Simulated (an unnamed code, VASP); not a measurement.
## ZnS in VASP and in the unnamed code

INCAR

```
SYSTEM = ZnS
PREC = Accurate
ENCUT = 520
EDIFF = 1E-7
ISMEAR = -1
SIGMA = 0.02
LREAL = Auto
LASPH = .True.
NELM = 80
ALGO = Normal
ISIF = 2
LWAVE = .False.
LCHARG = .False.
GGA = PE
IBRION = 2
NSW = 80
EDIFFG = -0.02
LUSENCCL = .False.
```

File KPOINTS:

```
Automatic mesh
0
Gamma
  8 8 2
  0 0 0
```

File POSCAR:

```
ZnS
1.0
    3.8200000000      0.0000000000      0.0000000000
   -1.9100000000      3.3082170425      0.0000000000
    0.0000000000      0.0000000000     25.9584000000
Zn S
8 8
Direct
    0.0000000000      0.0000000000      0.0000026567
    0.0000000000      0.0000000000      0.5000026567
    0.3333333333      0.6666666667      0.1249281714
    0.6666666667      0.3333333333      0.6249281714
    0.3333333333      0.6666666667      0.3750898986
    0.6666666667      0.3333333333      0.8750898986
    0.3333333333      0.6666666667      0.7500146005
    0.6666666667      0.3333333333      0.2500146005
    0.0000000000      0.0000000000      0.0937606621
    0.0000000000      0.0000000000      0.5937606621
    0.3333333333      0.6666666667      0.2186851917
    0.6666666667      0.3333333333      0.7186851917
    0.3333333333      0.6666666667      0.4688336000
    0.6666666667      0.3333333333      0.9688336000
    0.3333333333      0.6666666667      0.8438852190
    0.6666666667      0.3333333333      0.3438852190
```

Input for the unnamed code:

```yaml
crystal:
  lattice:
    - [3.82, 0.0, 0.0]
    - [-1.91, 3.3082170425, 0.0]
    - [0.0, 0.0, 25.9584]
  atoms:
    - { symbol: Zn, position: [0.0, 0.0, 2.6567e-06] }
    - { symbol: Zn, position: [0.0, 0.0, 0.5000026567] }
    - { symbol: Zn, position: [0.3333333333, 0.6666666667, 0.1249281714] }
    - { symbol: Zn, position: [0.6666666667, 0.3333333333, 0.6249281714] }
    - { symbol: Zn, position: [0.3333333333, 0.6666666667, 0.3750898986] }
    - { symbol: Zn, position: [0.6666666667, 0.3333333333, 0.8750898986] }
    - { symbol: Zn, position: [0.3333333333, 0.6666666667, 0.7500146005] }
    - { symbol: Zn, position: [0.6666666667, 0.3333333333, 0.2500146005] }
    - { symbol: S, position: [0.0, 0.0, 0.0937606621] }
    - { symbol: S, position: [0.0, 0.0, 0.5937606621] }
    - { symbol: S, position: [0.3333333333, 0.6666666667, 0.2186851917] }
    - { symbol: S, position: [0.6666666667, 0.3333333333, 0.7186851917] }
    - { symbol: S, position: [0.3333333333, 0.6666666667, 0.4688336] }
    - { symbol: S, position: [0.6666666667, 0.3333333333, 0.9688336] }
    - { symbol: S, position: [0.3333333333, 0.6666666667, 0.843885219] }
    - { symbol: S, position: [0.6666666667, 0.3333333333, 0.343885219] }
kpoints:
  mp_grid: { grid: [8, 8, 2] }
scf:
  occupations: { method: fermi_dirac, width: 0.02 }
hamiltonian:
  xc: pbe
  pseudopotentials: { kind: paw, frozen_core: stored }
output:
  forces: true
  stress: true
  populations: true
  efg: { quadrupole_moments_barn: { Zn: 0.122, S: -0.0694 } }
  write_density: true
  write_potential: true
  elf: true
  volumetric_format: npy
relax:
  f_tol: 0.02
  max_steps: 60
```

Change from the starting cell: z stretched by +4 %, ions relaxed.

Alike in both runs: task relaxation of the atoms; functional PBE; k mesh 8 × 8 × 2; occupations fermi-dirac, width 0.02 eV; no spin polarisation.

|  | VASP | unnamed code |
| --- | --- | --- |
| version | VASP 6.6.1 | unnamed code |
| potentials or method | VASP PAW PBE potentials, release 64 (Zn, S) | plane-wave PAW, scalar-relativistic |
| plane-wave cutoff (eV) | 520 | 420 |
| valence electrons in the cell | 144 | 144 |

|  | VASP | unnamed code | unnamed code less VASP |
| --- | --- | --- | --- |
| gap on the k mesh at the Fermi level, each at its own relaxed structure (eV) | 1.86 | 1.86 | -0.003 |

The unnamed code's warnings: stress scf threshold loose.

Run times:

- unnamed code: 99 s of wall time on 1 thread of an Intel Xeon 6975P-C (Granite Rapids), started by `dft run input.yaml --threads 1 --pin off --max-ram 3072MiB --backend cpu --events-out ev --progress --plain --runs-dir out`.

Each time is that of a single run on a host shared with other jobs, which can slow it. The unnamed code's time covers its whole relaxation, of 4 steps. The unnamed code was a development build.
